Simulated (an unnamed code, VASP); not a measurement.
## Two plane-wave programs on GdN

```xyz
4
Lattice="4.0627 0.0000 0.0000 -2.0313 3.5184 0.0000 0.0000 0.0000 5.0659" Properties=species:S:1:pos:R:3 pbc="T T T"
Gd    2.0313    1.1728    0.2522
Gd    0.0000    2.3456    2.7851
N     2.0313    1.1728    2.9150
N     0.0000    2.3456    0.3821
```

Alike in both runs: task single point; functional PBE; k mesh 10 × 10 × 8; occupations gaussian, width 0.05 eV; collinear spin.

|  | VASP | unnamed code |
| --- | --- | --- |
| version | VASP 6.6.1 | unnamed code |
| potentials or method | VASP PAW PBE potentials, release 64 (Gd, N) | scalar-relativistic, plane waves, PAW |
| plane-wave cutoff (eV) | 800 | 420 |
| valence electrons in the cell | 46 | 46 |

|  | VASP | unnamed code | unnamed code less VASP |
| --- | --- | --- | --- |
| gap on the k mesh at the Fermi level (eV) | 0.67 | 0.65 | -0.019 |
| pressure (GPa) | 0.2 | 0.0 | -0.16 |
| traceless stress, the component that is largest in VASP (GPa) | -0.09 | -0.04 | +0.055 |
| rms of the force components (eV/Å) | 0.003 | 0.000 | -0.0031 |
| net moment per atom (μB) | 3.50 | 3.50 | 0.000 |
| size of the moment on the site where the two differ most (μB) | 6.80 | 6.82 | +0.018 |

Site moments also hang on the region over which each program counts them. Atom by atom the forces differ by 0.003 eV/Å (rms over components). The unnamed code's warnings: given moment on shells.

Spin-orbit coupling is off throughout.

Cost of the runs:

|  | VASP | unnamed code |
| --- | --- | --- |
| wall time | not given | 39 s |
| run on | 4 cores (one MPI rank each) | 2 threads |
| processor | AMD EPYC 9R45 (Zen 5) | Arm Neoverse V2 |
| launch command | `mpirun -np 4 vasp_std > vasp.out` | `dft run input.yaml --threads 2 --pin off --max-ram 2662MiB --backend cpu --events-out ev --progress --plain --runs-dir out` |

Each time is that of a single run on a host shared with other jobs, which can slow it. A run may also have computed things that aren't shown. The unnamed code was a development build.
